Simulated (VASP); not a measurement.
# TaBiO (C2/m) in VASP: relaxation of cell and atoms with PBE

Aim: the relaxation of cell and atoms of TaBiO with PBE.

Everything below comes from runs of VASP 6.6.1. Logs are shortened: lines on timing, memory, paths and dates and some standing lists are left out, and cuts for length are marked.

### Step 1. The cell of the first run

It takes space group C2/m (No. 12, monoclinic). Conventional cell: a = 5.105 Å, b = 5.177 Å, c = 5.292 Å, α = 90.00°, β = 114.45°, γ = 90.00°. Within 3.4 Å of Ta (site symmetry 2/m) lie 4 Bi at 2.55 to 2.59 Å and 2 O at 2.82 Å. Within 3.4 Å of Bi (site symmetry 2/m) lie 4 Ta at 2.55 to 2.59 Å and 2 O at 2.65 Å. O (site symmetry 2/m) has 6 Bi at 2.65 to 3.82 Å and 6 Ta at 2.82 to 3.70 Å and 4 O at 3.64 Å within 3.9 Å.

The cell was generated, and may not be a known phase.

### Step 2. Relaxation of cell and atoms, PBE

INCAR reads:

```
SYSTEM = TaBiO
PREC     = Accurate       ! precision mode
ENCUT    = 600            ! plane-wave cutoff, eV
EDIFF    = 1E-7           ! SCF threshold, eV
ISMEAR   = 0              ! smearing method
SIGMA    = 0.15           ! smearing width, eV
LREAL    = .FALSE.        ! projectors in reciprocal space
LASPH    = .TRUE.         ! aspherical terms in the spheres
NELM     = 120            ! most SCF steps
ALGO     = Normal         ! electronic algorithm
ISIF     = 3              ! what is computed and relaxed
LWAVE    = .FALSE.        ! write WAVECAR
LCHARG   = .FALSE.        ! write CHGCAR
GGA      = PE             ! functional
IBRION   = 2              ! ionic algorithm
NSW      = 36             ! ionic steps
EDIFFG   = -0.08          ! ionic threshold
GGA_COMPAT= .FALSE.      
NELMIN   = 4
```

KPOINTS reads:

```
Automatic mesh
0
G
  4 4 3
  0 0 0
```

POSCAR reads:

```
TaBiO
1.0
    2.5522611500     -2.5884483300      0.0000000000
    2.5522611500      2.5884483300      0.0000000000
   -2.1901340700      0.0000000000      4.8172084000
Ta Bi O
1 1 1
Direct
    0.0000000000      0.0000000000      0.0000000000
    0.5000000000      0.5000000000      0.0000000000
    0.5000000000      0.5000000000      0.5000000000
```

Potentials or basis: VASP PAW PBE potentials, release 64 (Ta_pv, Bi_d, O).

Started as:

```
$ cat potpaw_PBE.64/Ta_pv/POTCAR potpaw_PBE.64/Bi_d/POTCAR potpaw_PBE.64/O/POTCAR > POTCAR
$ mpirun -np 1 vasp_std > vasp.out
```

OUTCAR:

```text
SYSTEM = TaBiO
   PREC = Accurate
   ENCUT = 600
   EDIFF = 1E-7
   ISMEAR = 0
   LREAL = .FALSE.
   LASPH = .TRUE.
   NELM = 120
   ISIF = 3
   GGA = PE
   IBRION = 2
   NSW = 36
   EDIFFG = -0.08
   NELMIN = 4

 ion  position               nearest neighbor table
   1  0.000  0.000  0.000-   2 2.55   2 2.55   2 2.59   2 2.59
   2  0.500  0.500  0.000-   1 2.55   1 2.55   1 2.59   1 2.59   3 2.65   3 2.65
   3  0.500  0.500  0.500-   2 2.65   2 2.65

  LATTYP: Found a base centered monoclinic cell.
 ALAT       =     5.1045223000
 B/A-ratio  =     1.0141784786
 C/A-ratio  =     1.0366707553
 COS(beta)  =    -0.4138802937

  Lattice vectors:

 A1 = (   2.5522611500,  -2.5884483300,   0.0000000000)
 A2 = (   2.5522611500,   2.5884483300,   0.0000000000)
 A3 = (  -2.1901340700,   0.0000000000,   4.8172084000)

Analysis of symmetry for initial positions (statically):
=====================================================================
 Subroutine PRICEL returns:
 Original cell was already a primitive cell.

 Routine SETGRP: Setting up the symmetry group for a
 base centered monoclinic supercell.

 Subroutine GETGRP returns: Found  4 space group operations
 (whereof  4 operations were pure point group operations)
 out of a pool of  4 trial point group operations.

The static configuration has the point symmetry C_2h.

Analysis of symmetry for dynamics (positions and initial velocities):
=====================================================================
 Subroutine PRICEL returns:
 Original cell was already a primitive cell.

 Routine SETGRP: Setting up the symmetry group for a
 base centered monoclinic supercell.

 Subroutine GETGRP returns: Found  4 space group operations
 (whereof  4 operations were pure point group operations)
 out of a pool of  4 trial point group operations.

The dynamic configuration has the point symmetry C_2h.

 Subroutine INISYM returns: Found  4 space group operations
 (whereof  4 operations are pure point group operations),
 and found     1 'primitive' translations

----------------------------------------------------------------------------------------

                                     Primitive cell

  volume of cell :      63.6488

  direct lattice vectors                    reciprocal lattice vectors
     2.552261150 -2.588448330  0.000000000     0.195904718 -0.193165919  0.089067684
     2.552261150  2.588448330  0.000000000     0.195904718  0.193165919  0.089067684
    -2.190134070  0.000000000  4.817208400     0.000000000  0.000000000  0.207589109

  length of vectors
     3.635120594  3.635120594  5.291708988     0.289179500  0.289179500  0.207589109

  position of ions in fractional coordinates (direct lattice)
     0.000000000  0.000000000  0.000000000
     0.500000000  0.500000000  0.000000000
     0.500000000  0.500000000  0.500000000

  ion indices of the primitive-cell ions
   primitive index   ion index
                 1           1
                 2           2
                 3           3

----------------------------------------------------------------------------------------

 KPOINTS: Automatic mesh

Automatic generation of k-mesh.
 Grid dimensions read from file:
 generate k-points for:    4    4    3

 Generating k-lattice:

  Cartesian coordinates                     Fractional coordinates (reciprocal lattice)
     0.048976179 -0.048291480  0.022266921     0.250000000  0.000000000 -0.000000000
     0.048976179  0.048291480  0.022266921     0.000000000  0.250000000 -0.000000000
     0.000000000  0.000000000  0.069196370     0.000000000  0.000000000  0.333333333

  Length of vectors
     0.072294875  0.072294875  0.069196370

  Shift w.r.t. Gamma in fractional coordinates (k-lattice)
     0.000000000  0.000000000  0.000000000

 Subroutine IBZKPT returns following result:
 ===========================================

 Found     17 irreducible k-points:

 Following reciprocal coordinates:
            Coordinates               Weight
  0.000000  0.000000  0.000000      1.000000
  0.250000 -0.000000  0.000000      4.000000
  0.500000 -0.000000  0.000000      2.000000
  0.250000  0.250000  0.000000      2.000000
  0.500000  0.250000  0.000000      4.000000
 -0.250000  0.250000  0.000000      2.000000
[... 9 lines left out ...]
 -0.250000  0.500000  0.333333      4.000000
 -0.250000 -0.250000  0.333333      2.000000
   k-points           NKPTS =     17   k-points in BZ     NKDIM =     17   number of bands    NBANDS=     20
   number of dos      NEDOS =    301   number of ions     NIONS =      3
   total plane-waves  NPLWV =  37800
   dimension x,y,z NGX =    30 NGY =   30 NGZ =   42
   dimension x,y,z NGXF=    60 NGYF=   60 NGZF=   84
   ions per type =               1   1   1
   NGX,Y,Z   is equivalent  to a cutoff of  13.72, 13.72, 13.19 a.u.
   NGXF,Y,Z  is equivalent  to a cutoff of  27.44, 27.44, 26.39 a.u.
 SYSTEM =  TaBiO
   PREC   = accura    normal or accurate (medium, high low for compatibility)
   ISTART =      0    job   : 0-new  1-cont  2-samecut
   ICHARG =      2    charge: 1-file 2-atom 10-const
   ISPIN  =      1    spin polarized calculation?
   LNONCOLLINEAR =      F non collinear calculations
   LSORBIT =      F    spin-orbit coupling
   LASPH  =      T    aspherical Exc in radial PAW
   ENCUT  =  600.0 eV  44.10 Ry    6.64 a.u.   7.26  7.26 10.57*2*pi/ulx,y,z
   NELM   =    120;   NELMIN=  4; NELMDL= -5     # of ELM steps
   EDIFF  = 0.1E-06   stopping-criterion for ELM
   LREAL  =      F    real-space projection
   EDIFFG = -.8E-01   stopping-criterion for IOM
   NSW    =     36    number of steps for IOM
   IBRION =      2    ionic relax: 0-MD 1-quasi-New 2-CG
   NFREE  =      1    steps in history (QN), initial steepest desc. (CG)
   ISIF   =      3    stress and relaxation
   ISYM   =      2    0-nonsym 1-usesym 2-fastsym
   POTIM  = 0.5000    time-step for ionic-motion
   TEBEG  =    0.0;   TEEND  =   0.0 temperature during run
   PSTRESS=    0.0 pullay stress
   NELECT =      32.0000    total number of electrons
   NUPDOWN=      -1.0000    fix difference up-down
   EMIN   =  10.00;   EMAX   =-10.00  energy-range for DOS
   EFERMI =   0.00;   METHOD = LEGACY
   ISMEAR =     0;   SIGMA  =   0.15  broadening in eV -4-tet -1-fermi 0-gaus
   EFERMI_NEDOS =   21; number of points for ismear=-14 and -15
   IALGO  =     38    algorithm
   IMIX   =      4    mixing-type and parameters
     AMIX     =   0.40;   BMIX     =  1.00
     AMIX_MAG =   1.60;   BMIX_MAG =  1.00
  volume/ion in A,a.u.               =      21.22       143.17
  Fermi-wavevector in a.u.,A,eV,Ry     =   1.301752  2.459954 23.055853  1.694557
  Thomas-Fermi vector in A             =   2.432865
   LORBIT       =      0    0 simple, 1 ext, 2 COOP (PROOUT), +10 PAW based schemes
   GGA     = PE    functional components
   LHFCALC =     F    Hartree Fock is set to
   AEXX    =    0.0000 exact exchange contribution
   IVDW    =     0    specifies the selected vdW correction
   LEPSILON=     F    determine dielectric tensor
   LRPA    =     F    only Hartree local field effects (RPA)
 conjugate gradient relaxation of ions
 non-spin polarized calculation
 Gauss-broadening in eV      SIGMA  =   0.15
  energy-cutoff  :      600.00
  volume of cell :       63.65
 maximum number of plane-waves:      2132
 NGX is ok and might be reduce to    30
   NGX = 15   NGY = 15   NGZ = 21

--------------------------------------- Ionic step        1  -------------------------------------------

 number of electron      31.9999997 magnetization

 Free energy of the ion-electron system (eV)
  ---------------------------------------------------
  ext. energy  EPLUGINS =         0.00000000
  ---------------------------------------------------
  free energy    TOTEN  =       -16.52077462 eV

  energy without entropy =      -16.48119857  energy(sigma->0) =      -16.50098659

------------------------ aborting loop because EDIFF is reached ----------------------------------------

  FORCE on cell =-STRESS in cart. coord.  units (eV):
  Direction    XX          YY          ZZ          XY          YZ          ZX
  --------------------------------------------------------------------------------------
  -------------------------------------------------------------------------------------
  Total       13.7452818     13.1507681     -9.6331780      0.0000000      0.0000000     -3.6546821
  in kB      345.9984786    331.0332844   -242.4879314      0.0000000      0.0000000    -91.9962545
  external PRESSURE =     144.8479439 kB  Pullay stress =       0.0000000 kB
[... 59 lines left out ...]
  energy  without entropy=      -18.6379335508  energy(sigma->0) =      -18.67413204

--------------------------------------- Ionic step        3  -------------------------------------------

 number of electron      32.0000002 magnetization

 E-fermi :   4.1346     XC(G=0):  -9.6769

 val. band max:        4.1201295394   @ k =   0.5000   0.5000   0.3333
 cond. band min:       4.1463920308   @ k =   0.0000   0.0000   0.0000
 fundamental gap:      0.0262624914
 Fermi energy:         4.1345641774

 k-point     1 :       0.0000    0.0000    0.0000
  band No.  band energies     occupation
      1     -31.9388      2.00000
      2     -31.6947      2.00000
      3     -31.6935      2.00000
      4     -18.7213      2.00000
      5     -18.6905      2.00000
      6     -18.6418      2.00000
[... 12 lines left out ...]
     19       4.2851      0.15585
[... 397 lines left out ...]
  FREE ENERGIE OF THE ION-ELECTRON SYSTEM (eV)
  ---------------------------------------------------
  free  energy   TOTEN  =       -18.7308342941 eV

  energy  without entropy=      -18.6680868589  energy(sigma->0) =      -18.69946058

[... ionic steps 4 to 11 ...]

--------------------------------------- Ionic step       12  -------------------------------------------

 number of electron      31.9999999 magnetization

------------------------ aborting loop because EDIFF is reached ----------------------------------------

  FORCE on cell =-STRESS in cart. coord.  units (eV):
  Direction    XX          YY          ZZ          XY          YZ          ZX
  --------------------------------------------------------------------------------------
  -------------------------------------------------------------------------------------
  Total       -0.5286511     -0.2312988     -0.1925604      0.0000000      0.0000000     -0.0231793
  in kB      -13.4764789     -5.8963146     -4.9087884      0.0000000      0.0000000     -0.5908903
  external PRESSURE =      -8.0938606 kB  Pullay stress =       0.0000000 kB
[... 59 lines left out ...]
  energy  without entropy=      -22.2970880862  energy(sigma->0) =      -22.30926605

--------------------------------------- Ionic step       14  -------------------------------------------

 number of electron      31.9999999 magnetization

 Free energy of the ion-electron system (eV)
  ---------------------------------------------------
  ext. energy  EPLUGINS =         0.00000000
  ---------------------------------------------------
  free energy    TOTEN  =       -22.32169482 eV

  energy without entropy =      -22.29733282  energy(sigma->0) =      -22.30951382

 E-fermi :   5.9928     XC(G=0): -10.6553

 val. band max:        5.9749463707   @ k =   0.2500   0.2500   0.0000
 cond. band min:       6.0285293295   @ k =  -0.2500   0.0000   0.3333
 fundamental gap:      0.0535829588
 Fermi energy:         5.9927806739

 k-point     1 :       0.0000    0.0000    0.0000
  band No.  band energies     occupation
      1     -29.7437      2.00000
      2     -29.4998      2.00000
      3     -29.4713      2.00000
      4     -16.6979      2.00000
      5     -16.6416      2.00000
      6     -16.5952      2.00000
[... 12 lines left out ...]
     19       7.3655      0.00000
[... 397 lines left out ...]
  FREE ENERGIE OF THE ION-ELECTRON SYSTEM (eV)
  ---------------------------------------------------
  free  energy   TOTEN  =       -22.3216948177 eV

  energy  without entropy=      -22.2973328250  energy(sigma->0) =      -22.30951382

 reached required accuracy - stopping structural energy minimisation
```

Run time: 5.3 min. Hardware: 1 thread of Intel Xeon 8481C, shared host; peak memory 0.22 GiB.

What came out:

```yaml
Free_energy: -22.3217 eV
Relaxed_volume: 20.82 Å³/atom
Relaxed_cell: a = 4.419 Å, b = 4.419 Å, c = 5.543 Å, α = 127.76°, β = 127.76°, γ = 82.27°
Space_group_after_relaxing_to_0.1_Å: C2/m (No. 12)
Energy_gained_by_relaxing: 1933.6 meV/atom
Ionic_steps: 14
Pressure_after_relaxing: 0.0 GPa
Band_gap_on_the_k_mesh: zero (filled and empty bands overlap)
```

Stress tensor (GPa, compression positive):
```
-0.04  0.00  0.26
 0.00 -0.53  0.00
 0.26  0.00  0.49
```

The path:
```csv
step,energy change (eV),largest force (eV/Å),pressure (GPa),volume (Å³)
1,0.0000,0.0000,14.48,63.65
2,-2.1896,0.0000,-16.81,79.30
3,-2.2101,0.0000,-13.67,75.38
4,-5.1147,0.0000,1.62,60.68
5,-5.1284,0.0000,4.55,59.88
6,-4.6472,0.0000,25.58,58.38
7,-5.3685,0.0000,8.91,59.55
8,-5.5991,0.0000,-9.34,67.07
9,-5.7367,0.0000,-4.11,64.10
10,-5.7859,0.0000,1.17,62.24
11,-5.7995,0.0000,-0.74,62.82
12,-5.7995,0.0000,-0.81,62.85
13,-5.8007,0.0000,0.29,62.29
14,-5.8009,0.0000,-0.03,62.45
```

Final structure:
```cif
data_structure
_symmetry_space_group_name_H-M 'P 1'
_symmetry_Int_Tables_number 1
_cell_length_a 4.4193
_cell_length_b 4.4193
_cell_length_c 5.5433
_cell_angle_alpha 127.763
_cell_angle_beta 127.763
_cell_angle_gamma 82.269
_cell_volume 62.45
loop_
_atom_site_label
_atom_site_type_symbol
_atom_site_fract_x
_atom_site_fract_y
_atom_site_fract_z
_atom_site_occupancy
Ta1 Ta 0.00000 0.00000 0.00000 1
Bi1 Bi 0.50000 0.50000 0.00000 1
O1 O 0.50000 0.50000 0.50000 1
```

Levels at points of the mesh, in eV from the Fermi level:
```
           k point  band 12  band 13  band 14  band 15  band 16  band 17  band 18  band 19  band 20
(0.00, 0.00, 0.00)    -4.38    -4.10    -1.14    -0.07    -0.02     0.08     0.11     1.37     1.94
(0.50, 0.00, 0.00)    -6.71    -6.26    -3.57    -2.59    -0.39     2.66     2.91     3.02     3.80
(0.50, 0.50, 0.00)    -5.47    -4.25    -1.12    -0.03     0.04     0.49     0.60     0.93     1.20
```

Caveat: the k points lie up to 0.48 Å⁻¹ apart in the final cell; a cell axis changed by over 15 % at a fixed basis, so the end point is rough; spin-orbit coupling is left out, which moves the levels of the heavy elements.

The gap in the log of VASP goes by the Fermi energy; the results here count the filled bands.